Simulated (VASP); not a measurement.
# Ti3Pt5 (Ibam) in VASP: single point with PBE

Aim: the single point of Ti3Pt5 with PBE.

All numbers are computed with VASP 6.6.1; they aren't measurements. Logs are shortened: lines on timing, memory, paths and dates and some standing lists are left out, and cuts for length are marked.

## Step 1: The cell of the first run

It takes space group Ibam (No. 72, orthorhombic). The conventional cell has a = 5.453 Å, b = 10.995 Å, c = 8.224 Å, α = 90.00°, β = 90.00°, γ = 90.00°. Within 3.6 Å of Ti (site symmetry m) lie 10 Pt at 2.65 to 2.84 Å and 4 Ti at 3.05 to 3.57 Å. Ti (site symmetry 222) has 8 Pt at 2.62 to 2.73 Å and 4 Ti at 3.05 Å within 3.4 Å. Within 3.4 Å of Pt (site symmetry m) lie 6 Ti at 2.62 to 2.78 Å and 7 Pt at 2.81 to 3.23 Å. Within 3.5 Å of Pt (site symmetry 2) lie 5 Ti at 2.65 to 2.81 Å and 7 Pt at 2.73 to 3.09 Å. Within 3.6 Å of Pt (site symmetry 222) lie 6 Ti at 2.73 to 2.84 Å and 6 Pt at 2.83 Å.

## Step 2: Single point, PBE

INCAR reads:

```
ALGO = Fast
EDIFF = 1E-7
ENCUT = 520
GGA = PE
ISIF = 2
ISMEAR = 0
LASPH = True
LCHARG = True
LELF = True
LREAL = Auto
LVHAR = True
LWAVE = False
NBANDS = 100
NELM = 100
PREC = Accurate
SIGMA = 0.1
```

KPOINTS reads:

```
k-points
0
Gamma
  4 4 4
```

POSCAR reads:

```
Ti3Pt5
1.0
   -2.7267000000      5.4974590000      4.1120750000
    2.7267000000     -5.4974590000      4.1120750000
    2.7267000000      5.4974590000     -4.1120750000
Ti Pt
6 10
Direct
    0.1453400000      0.2917790000      0.4371190000
    0.3546600000      0.7917790000      0.1464400000
    0.8546600000      0.7082210000      0.5628810000
    0.6453400000      0.2082210000      0.8535600000
    0.2500000000      0.2500000000      0.0000000000
    0.7500000000      0.7500000000      0.0000000000
    0.6029600000      0.7114890000      0.3144490000
    0.8970400000      0.2114890000      0.1085290000
    0.3970400000      0.2885110000      0.6855510000
    0.1029600000      0.7885110000      0.8914710000
    0.4928470000      0.2500000000      0.2428470000
    0.0071530000      0.2500000000      0.7571530000
    0.5071530000      0.7500000000      0.7571530000
    0.9928470000      0.7500000000      0.2428470000
    0.7500000000      0.2500000000      0.5000000000
    0.2500000000      0.7500000000      0.5000000000
```

Potentials or basis: VASP PAW PBE potentials, release 64 (Ti_sv, Pt).

The run is started by

```
$ cat potpaw_PBE.64/Ti_sv/POTCAR potpaw_PBE.64/Pt/POTCAR > POTCAR
$ mpirun -np 1 vasp_std > vasp.out
```

OUTCAR:

```text
EDIFF = 1E-7
   ENCUT = 520
   GGA = PE
   ISIF = 2
   ISMEAR = 0
   LASPH = True
   LREAL = Auto
   NELM = 100
   PREC = Accurate

 ion  position               nearest neighbor table
   1  0.145  0.292  0.437-  12 2.65  13 2.65  10 2.75   8 2.76   9 2.77  10 2.78  14 2.81  11 2.81
                            15 2.84  16 2.84
   2  0.355  0.792  0.146-  14 2.65  11 2.65   9 2.75   7 2.76  10 2.77   9 2.78  12 2.81  13 2.81
                            16 2.84  15 2.84
   3  0.855  0.708  0.563-  14 2.65  11 2.65   8 2.75  10 2.76   7 2.77   8 2.78  12 2.81  13 2.81
                            16 2.84  15 2.84
   4  0.645  0.208  0.854-  12 2.65  13 2.65   7 2.75   9 2.76   8 2.77   7 2.78  14 2.81  11 2.81
                            15 2.84  16 2.84
   5  0.250  0.250  0.000-   7 2.62   8 2.62   9 2.62  10 2.62  11 2.67  12 2.67  16 2.73  16 2.73
[... 9 lines left out ...]
  10  0.103  0.789  0.891-   5 2.62   6 2.62   1 2.75   3 2.76   2 2.77   1 2.78  11 2.81  14 2.81
                            15 2.83  16 2.83  12 3.09  13 3.09   8 3.23
  11  0.493  0.250  0.243-   3 2.65   2 2.65   5 2.67  13 2.73  13 2.73   1 2.81   4 2.81  10 2.81
                             7 2.81  15 2.83   9 3.09   8 3.09
  12  0.007  0.250  0.757-   4 2.65   1 2.65   5 2.67  14 2.73  14 2.73   3 2.81   2 2.81   9 2.81
                             8 2.81  15 2.83   7 3.09  10 3.09
  13  0.507  0.750  0.757-   1 2.65   4 2.65   6 2.67  11 2.73  11 2.73   3 2.81   2 2.81   8 2.81
                             9 2.81  16 2.83  10 3.09   7 3.09
  14  0.993  0.750  0.243-   2 2.65   3 2.65   6 2.67  12 2.73  12 2.73   1 2.81   4 2.81   7 2.81
                            10 2.81  16 2.83   8 3.09   9 3.09
  15  0.750  0.250  0.500-   6 2.73   6 2.73   7 2.83  10 2.83   8 2.83   9 2.83  11 2.83  12 2.83
                             4 2.84   2 2.84   1 2.84   3 2.84
  16  0.250  0.750  0.500-   5 2.73   5 2.73   8 2.83   9 2.83   7 2.83  10 2.83  13 2.83  14 2.83
                             2 2.84   4 2.84   3 2.84   1 2.84

  LATTYP: Found a body centered orthorhombic cell.
 ALAT       =     5.4534000000
 B/A-ratio  =     1.5080775296
 C/A-ratio  =     2.0161583599

  Lattice vectors:

 A1 = (   2.7267000000,  -5.4974590000,  -4.1120750000)
 A2 = (  -2.7267000000,  -5.4974590000,   4.1120750000)
 A3 = (  -2.7267000000,   5.4974590000,  -4.1120750000)

Analysis of symmetry for initial positions (statically):
=====================================================================
 Subroutine PRICEL returns:
 Original cell was already a primitive cell.

 Routine SETGRP: Setting up the symmetry group for a
 body centered orthorhombic supercell.

 Subroutine GETGRP returns: Found  8 space group operations
 (whereof  4 operations were pure point group operations)
 out of a pool of  8 trial point group operations.

The static configuration has the point symmetry C_2h.
 The point group associated with its full space group is D_2h.

Analysis of symmetry for dynamics (positions and initial velocities):
=====================================================================
 Subroutine PRICEL returns:
 Original cell was already a primitive cell.

 Routine SETGRP: Setting up the symmetry group for a
 body centered orthorhombic supercell.

 Subroutine GETGRP returns: Found  8 space group operations
 (whereof  4 operations were pure point group operations)
 out of a pool of  8 trial point group operations.

The dynamic configuration has the point symmetry C_2h.
 The point group associated with its full space group is D_2h.

 Subroutine INISYM returns: Found  8 space group operations
 (whereof  4 operations are pure point group operations),
 and found     1 'primitive' translations

----------------------------------------------------------------------------------------

                                     Primitive cell

  volume of cell :     246.5587

  direct lattice vectors                    reciprocal lattice vectors
    -2.726700000  5.497459000  4.112075000     0.000000000  0.090951110  0.121593113
     2.726700000 -5.497459000  4.112075000     0.183371841  0.000000000  0.121593113
     2.726700000  5.497459000 -4.112075000     0.183371841  0.090951110  0.000000000

  length of vectors
     7.386887650  7.386887650  7.386887650     0.151845282  0.220022993  0.204688389

  position of ions in fractional coordinates (direct lattice)
     0.145340000  0.291779000  0.437119000
     0.354660000  0.791779000  0.146440000
     0.854660000  0.708221000  0.562881000
     0.645340000  0.208221000  0.853560000
     0.250000000  0.250000000  0.000000000
     0.750000000  0.750000000  0.000000000
[... 8 lines left out ...]
     0.750000000  0.250000000  0.500000000
     0.250000000  0.750000000  0.500000000

  ion indices of the primitive-cell ions
   primitive index   ion index
                 1           1
                 2           2
                 3           3
                 4           4
                 5           5
                 6           6
[... 8 lines left out ...]
                15          15
                16          16

----------------------------------------------------------------------------------------

 KPOINTS: k-points

Automatic generation of k-mesh.
 Grid dimensions read from file:
 generate k-points for:    4    4    4

 Generating k-lattice:

  Cartesian coordinates                     Fractional coordinates (reciprocal lattice)
     0.000000000  0.022737778  0.030398278     0.250000000  0.000000000  0.000000000
     0.045842960  0.000000000  0.030398278     0.000000000  0.250000000 -0.000000000
     0.045842960  0.022737778  0.000000000     0.000000000 -0.000000000  0.250000000

  Length of vectors
     0.037961320  0.055005748  0.051172097

  Shift w.r.t. Gamma in fractional coordinates (k-lattice)
     0.000000000  0.000000000  0.000000000

 Subroutine IBZKPT returns following result:
 ===========================================

 Found     18 irreducible k-points:

 Following reciprocal coordinates:
            Coordinates               Weight
  0.000000  0.000000  0.000000      1.000000
  0.250000  0.000000  0.000000      4.000000
  0.500000  0.000000  0.000000      2.000000
  0.000000  0.250000  0.000000      4.000000
  0.250000  0.250000  0.000000      8.000000
  0.500000  0.250000  0.000000      8.000000
[... 10 lines left out ...]
 -0.250000 -0.250000  0.250000      2.000000
  0.500000  0.500000  0.500000      1.000000
   k-points           NKPTS =     18   k-points in BZ     NKDIM =     18   number of bands    NBANDS=    100
   number of dos      NEDOS =    301   number of ions     NIONS =     16
   total plane-waves  NPLWV = 175616
   dimension x,y,z NGX =    56 NGY =   56 NGZ =   56
   dimension x,y,z NGXF=   112 NGYF=  112 NGZF=  112
   ions per type =               6  10
   NGX,Y,Z   is equivalent  to a cutoff of  12.60, 12.60, 12.60 a.u.
   NGXF,Y,Z  is equivalent  to a cutoff of  25.21, 25.21, 25.21 a.u.
 SYSTEM =  unknown system
   PREC   = accura    normal or accurate (medium, high low for compatibility)
   ISTART =      0    job   : 0-new  1-cont  2-samecut
   ICHARG =      2    charge: 1-file 2-atom 10-const
   ISPIN  =      1    spin polarized calculation?
   LNONCOLLINEAR =      F non collinear calculations
   LSORBIT =      F    spin-orbit coupling
   LASPH  =      T    aspherical Exc in radial PAW
   ENCUT  =  520.0 eV  38.22 Ry    6.18 a.u.  13.73 13.73 13.73*2*pi/ulx,y,z
   NELM   =    100;   NELMIN=  2; NELMDL= -5     # of ELM steps
   EDIFF  = 0.1E-06   stopping-criterion for ELM
   LREAL  =      T    real-space projection
   EDIFFG = 0.1E-05   stopping-criterion for IOM
   NSW    =      0    number of steps for IOM
   IBRION =     -1    ionic relax: 0-MD 1-quasi-New 2-CG
   NFREE  =      0    steps in history (QN), initial steepest desc. (CG)
   ISIF   =      2    stress and relaxation
   ISYM   =      2    0-nonsym 1-usesym 2-fastsym
   POTIM  = 0.5000    time-step for ionic-motion
   TEBEG  =    0.0;   TEEND  =   0.0 temperature during run
   PSTRESS=    0.0 pullay stress
   NELECT =     172.0000    total number of electrons
   NUPDOWN=      -1.0000    fix difference up-down
   EMIN   =  10.00;   EMAX   =-10.00  energy-range for DOS
   EFERMI =   0.00;   METHOD = LEGACY
   ISMEAR =     0;   SIGMA  =   0.10  broadening in eV -4-tet -1-fermi 0-gaus
   EFERMI_NEDOS =   21; number of points for ismear=-14 and -15
   IALGO  =     68    algorithm
   IMIX   =      4    mixing-type and parameters
     AMIX     =   0.40;   BMIX     =  1.00
     AMIX_MAG =   1.60;   BMIX_MAG =  1.00
  volume/ion in A,a.u.               =      15.41       103.99
  Fermi-wavevector in a.u.,A,eV,Ry     =   1.451925  2.743740 28.682255  2.108086
  Thomas-Fermi vector in A             =   2.569366
   LORBIT       =      0    0 simple, 1 ext, 2 COOP (PROOUT), +10 PAW based schemes
   GGA     = PE    functional components
   LHFCALC =     F    Hartree Fock is set to
   AEXX    =    0.0000 exact exchange contribution
   IVDW    =     0    specifies the selected vdW correction
   LEPSILON=     F    determine dielectric tensor
   LRPA    =     F    only Hartree local field effects (RPA)
 non-spin polarized calculation
 RMM-DIIS sequential band-by-band and
 Gauss-broadening in eV      SIGMA  =   0.10
  energy-cutoff  :      520.00
  volume of cell :      246.56
 maximum number of plane-waves:      6661
 NGX is ok and might be reduce to    56
   NGX = 27   NGY = 27   NGZ = 27

 number of electron     171.9999995 magnetization

 Free energy of the ion-electron system (eV)
  ---------------------------------------------------
  ext. energy  EPLUGINS =         0.00000000
  ---------------------------------------------------
  free energy    TOTEN  =      -123.12454127 eV

  energy without entropy =     -123.07669966  energy(sigma->0) =     -123.10062047

 E-fermi :  10.6896     XC(G=0): -12.8766

 val. band max:       10.6780941236   @ k =  -0.2500   0.2500   0.2500
 cond. band min:      10.6928176264   @ k =   0.2500   0.2500   0.0000
 fundamental gap:      0.0147235028
 Fermi energy:        10.6895621862

 k-point     1 :       0.0000    0.0000    0.0000
  band No.  band energies     occupation
      1     -46.7530      2.00000
      2     -46.7489      2.00000
      3     -46.7467      2.00000
      4     -46.7467      2.00000
      5     -46.6534      2.00000
      6     -46.6513      2.00000
[... 1807 lines left out ...]
     97      12.2292      0.00000
     98      12.3285      0.00000
 [bands above 98 left out]

------------------------ aborting loop because EDIFF is reached ----------------------------------------

  FORCE on cell =-STRESS in cart. coord.  units (eV):
  Direction    XX          YY          ZZ          XY          YZ          ZX
  --------------------------------------------------------------------------------------
  -------------------------------------------------------------------------------------
  Total        5.1420084      5.2842577      5.4892722      0.0000000      0.0000000      0.0000000
  in kB       33.4135781     34.3379370     35.6701533      0.0000000      0.0000000      0.0000000
  external PRESSURE =      34.4738895 kB  Pullay stress =       0.0000000 kB

 VOLUME and BASIS-vectors are now :
 -----------------------------------------------------------------------------
  energy-cutoff  :      520.00
  volume of cell :      246.56
      direct lattice vectors                 reciprocal lattice vectors
    -2.726700000  5.497459000  4.112075000     0.000000000  0.090951110  0.121593113
     2.726700000 -5.497459000  4.112075000     0.183371841  0.000000000  0.121593113
     2.726700000  5.497459000 -4.112075000     0.183371841  0.090951110  0.000000000

 POSITION                                       TOTAL-FORCE (eV/Angst)
 -----------------------------------------------------------------------------------
      1.59119      1.59800     -0.00000        -0.072301     -0.053794     -0.000000
      1.59119     -1.59800      4.11207        -0.072301      0.053794     -0.000000
      1.13551      3.89946      4.11208         0.072301      0.053794      0.000000
      1.13551      7.09545      0.00000         0.072301     -0.053794      0.000000
      0.00000      0.00000      2.05604        -0.000000     -0.000000      0.000000
      0.00000      0.00000      6.16811        -0.000000     -0.000000      0.000000
[... 8 lines left out ...]
      0.00000      5.49746      2.05604        -0.000000     -0.000000      0.000000
      2.72670     -0.00000      2.05604        -0.000000     -0.000000      0.000000
 -----------------------------------------------------------------------------------
    total drift:                               -0.000000      0.000000      0.000000

  FREE ENERGIE OF THE ION-ELECTRON SYSTEM (eV)
  ---------------------------------------------------
  free  energy   TOTEN  =      -123.1245412722 eV

  energy  without entropy=     -123.0766996578  energy(sigma->0) =     -123.10062047
```

Run time: 38 min. Hardware: 1 thread of Intel Xeon 6975P-C (Granite Rapids), shared host; peak memory 0.6 GiB.

Results:

```yaml
Free_energy: -123.1245 eV
Pressure: 3.4 GPa
Largest_force: 0.090 eV/Å
Band_gap_on_the_k_mesh: zero (bands 86 and 87 overlap by 0.34 eV)
```

Forces on the atoms (eV/Å):
```
Ti  -0.072 -0.054  0.000
Ti  -0.072  0.054  0.000
Ti   0.072  0.054  0.000
Ti   0.072 -0.054  0.000
Ti   0.000  0.000  0.000
Ti   0.000  0.000  0.000
Pt   0.060  0.053  0.000
Pt   0.060 -0.053  0.000
Pt  -0.060 -0.053  0.000
Pt  -0.060  0.053  0.000
Pt   0.000  0.027  0.000
Pt   0.000 -0.027  0.000
Pt   0.000 -0.027  0.000
Pt   0.000  0.027  0.000
Pt   0.000  0.000  0.000
Pt   0.000  0.000  0.000
```

Stress tensor (GPa, compression positive):
```
3.34 0.00 0.00
0.00 3.43 0.00
0.00 0.00 3.57
```

Caveat: the cell stands under pressure; spin-orbit coupling is left out, which moves the levels of the heavy elements.
